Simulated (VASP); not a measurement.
# Al2O3 (R-3c) in VASP: a series of runs

The runs below take Al2O3 through single point, relaxation of cell and atoms, with PBE.

Everything below comes from runs of VASP 6.6.1. Logs are shortened: lines on timing, memory, paths and dates and some standing lists are left out, and cuts for length are marked.

### Step 1. The cell of the first run

Symmetry: R-3c, No. 167, trigonal system. The conventional cell has a = 4.809 Å, b = 4.809 Å, c = 13.125 Å, α = 90.00°, β = 90.00°, γ = 120.00°. Within 2.5 Å of Al (site symmetry 3) lie 6 O at 1.87 to 1.99 Å. O (site symmetry 2) has 4 Al at 1.87 to 1.99 Å and 12 O at 2.55 to 2.90 Å within 2.9 Å.

### Step 2. Single point, PBE

INCAR reads:

```
SYSTEM = Al2O3
PREC     = Accurate       ! precision mode
ENCUT    = 520            ! plane-wave cutoff, eV
EDIFF    = 1E-7           ! SCF threshold, eV
ISMEAR   = 0              ! smearing method
SIGMA    = 0.02           ! smearing width, eV
LREAL    = .FALSE.        ! projectors in reciprocal space
LASPH    = .TRUE.         ! aspherical terms in the spheres
NELM     = 100            ! most SCF steps
ALGO     = Normal         ! electronic algorithm
ISIF     = 2              ! what is computed and relaxed
LWAVE    = .FALSE.        ! write WAVECAR
LCHARG   = .FALSE.        ! write CHGCAR
GGA      = PE             ! functional
NBANDS   = 35             ! bands
```

KPOINTS reads:

```
regular mesh
0
G
  6 6 6
  0 0 0
```

POSCAR reads:

```
Al2O3
1.0
    2.4042988853      1.3881226086      4.3749119558
   -2.4042988853      1.3881226086      4.3749119558
    0.0000000000     -2.7762452172      4.3749119558
Al O
4 6
Direct
    0.6478748960      0.6478748960      0.6478748960
    0.8521251040      0.8521251040      0.8521251040
    0.1478748960      0.1478748960      0.1478748960
    0.3521251040      0.3521251040      0.3521251040
    0.4438371694      0.0561628306      0.7500000000
    0.9438371694      0.2500000000      0.5561628306
    0.0561628306      0.7500000000      0.4438371694
    0.7500000000      0.4438371694      0.0561628306
    0.2500000000      0.5561628306      0.9438371694
    0.5561628306      0.9438371694      0.2500000000
```

Potentials or basis: VASP PAW PBE potentials, release 64 (Al, O).

Launch:

```
> cat potpaw_PBE.64/Al/POTCAR potpaw_PBE.64/O/POTCAR > POTCAR
> mpirun -np 1 vasp_std > vasp.out
```

OUTCAR:

```text
SYSTEM = Al2O3
   PREC = Accurate
   ENCUT = 520
   EDIFF = 1E-7
   ISMEAR = 0
   LREAL = .FALSE.
   LASPH = .TRUE.
   NELM = 100
   ISIF = 2
   GGA = PE

 ion  position               nearest neighbor table
   1  0.648  0.648  0.648-   9 1.87  10 1.87   6 1.87   7 1.99   8 1.99   5 1.99   2 2.68   4 2.82
                             4 2.82   4 2.82   2 3.25   2 3.25   2 3.25
   2  0.852  0.852  0.852-   6 1.87  10 1.87   9 1.87   7 1.99   8 1.99   5 1.99   1 2.68   3 2.82
                             3 2.82   3 2.82   1 3.25   1 3.25   1 3.25
   3  0.148  0.148  0.148-   7 1.87   5 1.87   8 1.87   6 1.99   9 1.99  10 1.99   4 2.68   2 2.82
                             2 2.82   2 2.82   4 3.25   4 3.25   4 3.25
   4  0.352  0.352  0.352-   8 1.87   5 1.87   7 1.87   6 1.99   9 1.99  10 1.99   3 2.68   1 2.82
                             1 2.82   1 2.82   3 3.25   3 3.25   3 3.25
   5  0.444  0.056  0.750-   3 1.87   4 1.87   1 1.99   2 1.99
   6  0.944  0.250  0.556-   2 1.87   1 1.87   3 1.99   4 1.99
   7  0.056  0.750  0.444-   3 1.87   4 1.87   1 1.99   2 1.99
   8  0.750  0.444  0.056-   4 1.87   3 1.87   1 1.99   2 1.99
   9  0.250  0.556  0.944-   1 1.87   2 1.87   3 1.99   4 1.99
  10  0.556  0.944  0.250-   1 1.87   2 1.87   3 1.99   4 1.99

  LATTYP: Found a trigonal (rhomboedric) cell.
 ALAT       =     5.1814469145
 COS(alpha) =     0.5693694865

  Lattice vectors:

 A1 = (   2.4042988853,   1.3881226086,   4.3749119558)
 A2 = (  -2.4042988853,   1.3881226086,   4.3749119558)
 A3 = (   0.0000000000,  -2.7762452172,   4.3749119558)

Analysis of symmetry for initial positions (statically):
=====================================================================
 Subroutine PRICEL returns:
 Original cell was already a primitive cell.

 Routine SETGRP: Setting up the symmetry group for a
 trigonal (rhombohedral) supercell.

 Subroutine GETGRP returns: Found 12 space group operations
 (whereof  6 operations were pure point group operations)
 out of a pool of 12 trial point group operations.

The static configuration has the point symmetry S_6 .
 The point group associated with its full space group is D_3d.

Analysis of symmetry for dynamics (positions and initial velocities):
=====================================================================
 Subroutine PRICEL returns:
 Original cell was already a primitive cell.

 Routine SETGRP: Setting up the symmetry group for a
 trigonal (rhombohedral) supercell.

 Subroutine GETGRP returns: Found 12 space group operations
 (whereof  6 operations were pure point group operations)
 out of a pool of 12 trial point group operations.

The dynamic configuration has the point symmetry S_6 .
 The point group associated with its full space group is D_3d.

 Subroutine INISYM returns: Found 12 space group operations
 (whereof  6 operations are pure point group operations),
 and found     1 'primitive' translations

----------------------------------------------------------------------------------------

                                     Primitive cell

  volume of cell :      87.6066

  direct lattice vectors                    reciprocal lattice vectors
     2.404298885  1.388122609  4.374911956     0.207960833  0.120066243  0.076192010
    -2.404298885  1.388122609  4.374911956    -0.207960833  0.120066243  0.076192010
     0.000000000 -2.776245217  4.374911956     0.000000000 -0.240132486  0.076192010

  length of vectors
     5.181446914  5.181446914  5.181446914     0.251930215  0.251930215  0.251930215

  position of ions in fractional coordinates (direct lattice)
     0.647874896  0.647874896  0.647874896
     0.852125104  0.852125104  0.852125104
     0.147874896  0.147874896  0.147874896
     0.352125104  0.352125104  0.352125104
     0.443837169  0.056162831  0.750000000
     0.943837169  0.250000000  0.556162831
     0.056162831  0.750000000  0.443837169
     0.750000000  0.443837169  0.056162831
     0.250000000  0.556162831  0.943837169
     0.556162831  0.943837169  0.250000000

  ion indices of the primitive-cell ions
   primitive index   ion index
                 1           1
                 2           2
                 3           3
                 4           4
                 5           5
                 6           6
                 7           7
                 8           8
                 9           9
                10          10

----------------------------------------------------------------------------------------

 KPOINTS: regular mesh

Automatic generation of k-mesh.
 Grid dimensions read from file:
 generate k-points for:    6    6    6

 Generating k-lattice:

  Cartesian coordinates                     Fractional coordinates (reciprocal lattice)
     0.034660139  0.020011041  0.012698668     0.166666667  0.000000000  0.000000000
    -0.034660139  0.020011041  0.012698668     0.000000000  0.166666667  0.000000000
     0.000000000 -0.040022081  0.012698668     0.000000000  0.000000000  0.166666667

  Length of vectors
     0.041988369  0.041988369  0.041988369

  Shift w.r.t. Gamma in fractional coordinates (k-lattice)
     0.000000000  0.000000000  0.000000000

 Subroutine IBZKPT returns following result:
 ===========================================

 Found     32 irreducible k-points:

 Following reciprocal coordinates:
            Coordinates               Weight
  0.000000  0.000000  0.000000      1.000000
  0.166667 -0.000000  0.000000      6.000000
  0.333333 -0.000000  0.000000      6.000000
  0.500000 -0.000000  0.000000      3.000000
  0.166667  0.166667  0.000000      6.000000
  0.333333  0.166667  0.000000     12.000000
[... 16 lines left out ...]
  0.500000  0.500000  0.166667      6.000000
 -0.333333  0.500000  0.166667     12.000000
 [... further k-points ...]
   k-points           NKPTS =     32   k-points in BZ     NKDIM =     32   number of bands    NBANDS=     35
   number of dos      NEDOS =    301   number of ions     NIONS =     10
   total plane-waves  NPLWV =  64000
   dimension x,y,z NGX =    40 NGY =   40 NGZ =   40
   dimension x,y,z NGXF=    80 NGYF=   80 NGZF=   80
   ions per type =               4   6
   NGX,Y,Z   is equivalent  to a cutoff of  12.83, 12.83, 12.83 a.u.
   NGXF,Y,Z  is equivalent  to a cutoff of  25.67, 25.67, 25.67 a.u.
 SYSTEM =  Al2O3
   PREC   = accura    normal or accurate (medium, high low for compatibility)
   ISTART =      0    job   : 0-new  1-cont  2-samecut
   ICHARG =      2    charge: 1-file 2-atom 10-const
   ISPIN  =      1    spin polarized calculation?
   LNONCOLLINEAR =      F non collinear calculations
   LSORBIT =      F    spin-orbit coupling
   LASPH  =      T    aspherical Exc in radial PAW
   ENCUT  =  520.0 eV  38.22 Ry    6.18 a.u.   9.63  9.63  9.63*2*pi/ulx,y,z
   NELM   =    100;   NELMIN=  2; NELMDL= -5     # of ELM steps
   EDIFF  = 0.1E-06   stopping-criterion for ELM
   LREAL  =      F    real-space projection
   EDIFFG = 0.1E-05   stopping-criterion for IOM
   NSW    =      0    number of steps for IOM
   IBRION =     -1    ionic relax: 0-MD 1-quasi-New 2-CG
   NFREE  =      0    steps in history (QN), initial steepest desc. (CG)
   ISIF   =      2    stress and relaxation
   ISYM   =      2    0-nonsym 1-usesym 2-fastsym
   POTIM  = 0.5000    time-step for ionic-motion
   TEBEG  =    0.0;   TEEND  =   0.0 temperature during run
   PSTRESS=    0.0 pullay stress
   NELECT =      48.0000    total number of electrons
   NUPDOWN=      -1.0000    fix difference up-down
   EMIN   =  10.00;   EMAX   =-10.00  energy-range for DOS
   EFERMI =   0.00;   METHOD = LEGACY
   ISMEAR =     0;   SIGMA  =   0.02  broadening in eV -4-tet -1-fermi 0-gaus
   EFERMI_NEDOS =   21; number of points for ismear=-14 and -15
   IALGO  =     38    algorithm
   IMIX   =      4    mixing-type and parameters
     AMIX     =   0.40;   BMIX     =  1.00
     AMIX_MAG =   1.60;   BMIX_MAG =  1.00
  volume/ion in A,a.u.               =       8.76        59.12
  Fermi-wavevector in a.u.,A,eV,Ry     =   1.339604  2.531484 24.416168  1.794538
  Thomas-Fermi vector in A             =   2.467982
   LORBIT       =      0    0 simple, 1 ext, 2 COOP (PROOUT), +10 PAW based schemes
   GGA     = PE    functional components
   LHFCALC =     F    Hartree Fock is set to
   AEXX    =    0.0000 exact exchange contribution
   IVDW    =     0    specifies the selected vdW correction
   LEPSILON=     F    determine dielectric tensor
   LRPA    =     F    only Hartree local field effects (RPA)
 non-spin polarized calculation
 Gauss-broadening in eV      SIGMA  =   0.02
  energy-cutoff  :      520.00
  volume of cell :       87.61
 maximum number of plane-waves:      2371
 NGX is ok and might be reduce to    40

 number of electron      48.0000008 magnetization

 Free energy of the ion-electron system (eV)
  ---------------------------------------------------
  ext. energy  EPLUGINS =         0.00000000
  ---------------------------------------------------
  free energy    TOTEN  =       -74.81221129 eV

  energy without entropy =      -74.81221129  energy(sigma->0) =      -74.81221129

 E-fermi :   5.9387     XC(G=0): -11.5378

 val. band max:        5.7982981423   @ k =   0.0000   0.0000   0.0000
 cond. band min:      11.6462635891   @ k =   0.0000   0.0000   0.0000
 fundamental gap:      5.8479654467
 Fermi energy:         5.9387172376

 k-point     1 :       0.0000    0.0000    0.0000
  band No.  band energies     occupation
      1     -13.2139      2.00000
      2     -10.9940      2.00000
      3     -10.7304      2.00000
      4     -10.7304      2.00000
      5     -10.4238      2.00000
      6     -10.4238      2.00000
[... 27 lines left out ...]
     34      18.9427      0.00000
     35      20.1385      0.00000

 k-point     2 :       0.1667   -0.0000    0.0000
  band No.  band energies     occupation
      1     -13.0764      2.00000
      2     -11.0635      2.00000
      3     -10.8060      2.00000
      4     -10.7560      2.00000
      5     -10.4890      2.00000
      6     -10.4341      2.00000
[... 27 lines left out ...]
     34      18.5138      0.00000
     35      19.9579      0.00000

 k-point     3 :       0.3333   -0.0000    0.0000
  band No.  band energies     occupation
      1     -12.6857      2.00000
      2     -11.4979      2.00000
      3     -10.7811      2.00000
      4     -10.7538      2.00000
      5     -10.6264      2.00000
      6     -10.4960      2.00000
[... 27 lines left out ...]
     34      19.0661      0.00000
     35      19.2193      0.00000
[... 723 lines left out ...]
 k-point    23 :       0.5000    0.5000    0.1667
  band No.  band energies     occupation
      1     -12.2331      2.00000
      2     -11.5650      2.00000
      3     -11.2263      2.00000
      4     -11.0070      2.00000
      5     -10.6505      2.00000
      6     -10.3814      2.00000
[... 27 lines left out ...]
     34      18.9962      0.00000
     35      19.2422      0.00000

 k-point    24 :      -0.3333    0.5000    0.1667
  band No.  band energies     occupation
      1     -11.9664      2.00000
      2     -11.6100      2.00000
      3     -11.3685      2.00000
      4     -11.1600      2.00000
      5     -10.6033      2.00000
      6     -10.4058      2.00000
[... 27 lines left out ...]
     34      19.0016      0.00000
     35      19.1068      0.00000

 [... further k-points ...]

------------------------ aborting loop because EDIFF is reached ----------------------------------------

  FORCE on cell =-STRESS in cart. coord.  units (eV):
  Direction    XX          YY          ZZ          XY          YZ          ZX
  --------------------------------------------------------------------------------------
  -------------------------------------------------------------------------------------
  Total       -0.0747869     -0.0747869     -0.1078722      0.0000000     -0.0000000      0.0000000
  in kB       -1.3677260     -1.3677260     -1.9728005      0.0000000     -0.0000000      0.0000000
  external PRESSURE =      -1.5694175 kB  Pullay stress =       0.0000000 kB

 VOLUME and BASIS-vectors are now :
 -----------------------------------------------------------------------------
  energy-cutoff  :      520.00
  volume of cell :       87.61
      direct lattice vectors                 reciprocal lattice vectors
     2.404298885  1.388122609  4.374911956     0.207960833  0.120066243  0.076192010
    -2.404298885  1.388122609  4.374911956    -0.207960833  0.120066243  0.076192010
     0.000000000 -2.776245217  4.374911956     0.000000000 -0.240132486  0.076192010

 POSITION                                       TOTAL-FORCE (eV/Angst)
 -----------------------------------------------------------------------------------
      0.00000      0.00000      8.50319        -0.000000      0.000000     -0.007847
      0.00000      0.00000     11.18392        -0.000000      0.000000      0.007847
      0.00000      0.00000      1.94082        -0.000000     -0.000000     -0.007847
      0.00000      0.00000      4.62155        -0.000000      0.000000      0.007847
      0.93208     -1.38812      5.46864        -0.001349      0.000000     -0.000000
      1.66819      0.11315      7.65610        -0.000674     -0.001168     -0.000000
     -1.66819     -0.11315      5.46864         0.000674      0.001168     -0.000000
      0.73611      1.50127      5.46864         0.000674     -0.001168     -0.000000
     -0.73611     -1.50127      7.65610        -0.000674      0.001168     -0.000000
     -0.93208      1.38812      7.65610         0.001349      0.000000     -0.000000
 -----------------------------------------------------------------------------------
    total drift:                               -0.000000      0.000000     -0.000000

  FREE ENERGIE OF THE ION-ELECTRON SYSTEM (eV)
  ---------------------------------------------------
  free  energy   TOTEN  =       -74.8122112892 eV

  energy  without entropy=      -74.8122112892  energy(sigma->0) =      -74.81221129
```

Wall time 4.3 min (1 thread of Oxide Virtual Turin-like, shared host); peak memory 0.22 GiB.

What came out:

* Free energy: -74.8122 eV
* Pressure: -0.2 GPa
* Largest force: 0.008 eV/Å
* Band gap on the k mesh: 5.85 eV

Forces in eV/Å, atoms in the order of the input:
```
Al   0.000  0.000 -0.008
Al   0.000  0.000  0.008
Al   0.000  0.000 -0.008
Al   0.000  0.000  0.008
O   -0.001  0.000  0.000
O   -0.001 -0.001  0.000
O    0.001  0.001  0.000
O    0.001 -0.001  0.000
O   -0.001  0.001  0.000
O    0.001  0.000  0.000
```

### Step 3. Relaxation of cell and atoms, PBE

This run uses another cell than the first one, of 8.74 Å³/atom.

INCAR reads:

```
PREC = Accurate ; ENCUT = 600
EDIFF = 1E-6 ; ISMEAR = 0
SIGMA = 0.02 ; LREAL = False
LASPH = True ; NELM = 80
ALGO = Normal ; ISIF = 3
LWAVE = False ; LCHARG = False
GGA = PE ; IBRION = 2
NSW = 100 ; EDIFFG = -0.005
```

KPOINTS reads:

```
Automatic mesh
0
Gamma
  6 6 6
```

POSCAR reads:

```
Al2O3
1.0
    2.4025136100      1.3870918800      4.3720844200
   -2.4025136100      1.3870918800      4.3720844200
    0.0000000000     -2.7741837600      4.3720844200
Al O
4 6
Direct
    0.6479040000      0.6479040000      0.6479040000
    0.8520960000      0.8520960000      0.8520960000
    0.1479040000      0.1479040000      0.1479040000
    0.3520960000      0.3520960000      0.3520960000
    0.4438545000      0.0561455000      0.7500000000
    0.9438545000      0.2500000000      0.5561455000
    0.0561455000      0.7500000000      0.4438545000
    0.7500000000      0.4438545000      0.0561455000
    0.2500000000      0.5561455000      0.9438545000
    0.5561455000      0.9438545000      0.2500000000
```

Potentials or basis: VASP PAW PBE potentials, release 64 (Al, O).

Launch:

```
> cat potpaw_PBE.64/Al/POTCAR potpaw_PBE.64/O/POTCAR > POTCAR
> mpirun -np 1 vasp_std > vasp.out
```

Run time: 5.1 min. Hardware: 1 thread of Oxide Virtual Turin-like, shared host; peak memory 0.26 GiB.

Results (log left out):

| Property | Result |
| --- | --- |
| Free energy | -74.8321 eV |
| Relaxed volume | 8.74 Å³/atom |
| Relaxed cell | a = 5.178 Å, b = 5.178 Å, c = 5.178 Å, α = 55.30°, β = 55.30°, γ = 55.30° |
| Space group after relaxing (to 0.1 Å) | R-3c (No. 167) |
| Energy gained by relaxing | 0.0 meV/atom |
| Ionic steps | 2 |
| Pressure after relaxing | 0.0 GPa |
| Largest force after relaxing | 0.004 eV/Å |
| Band gap on the k mesh | 5.87 eV |

Forces on the atoms (eV/Å):
```
Al   0.000  0.000 -0.004
Al   0.000  0.000  0.004
Al   0.000  0.000 -0.004
Al   0.000  0.000  0.004
O    0.003  0.000  0.000
O    0.001  0.002  0.000
O   -0.001 -0.002  0.000
O   -0.001  0.002  0.000
O    0.001 -0.002  0.000
O   -0.003  0.000  0.000
```

Final structure:
```
CELL_PARAMETERS angstrom
2.40283 1.38727 4.37143
-2.40283 1.38727 4.37143
0.00000 -2.77455 4.37143
ATOMIC_POSITIONS crystal
Al 0.64786 0.64786 0.64786
Al 0.85214 0.85214 0.85214
Al 0.14786 0.14786 0.14786
Al 0.35214 0.35214 0.35214
O 0.44380 0.05620 0.75000
O 0.94380 0.25000 0.55620
O 0.05620 0.75000 0.44380
O 0.75000 0.44380 0.05620
O 0.25000 0.55620 0.94380
O 0.55620 0.94380 0.25000
```

Levels at points of the mesh, in eV from the valence-band top:
```tsv
k point	band 21	band 22	band 23	band 24	band 25	band 26	band 27	band 28
(0.00, 0.00, 0.00)	-0.46	-0.03	-0.03	0.00	5.87	8.92	10.39	11.29
(0.50, 0.00, 0.00)	-0.86	-0.86	-0.25	-0.25	9.16	9.16	9.37	9.37
(0.50, 0.50, 0.00)	-0.97	-0.87	-0.70	-0.23	9.38	9.50	9.63	10.15
(0.50, 0.50, 0.50)	-0.35	-0.35	-0.35	-0.35	8.37	8.37	10.86	10.86
```
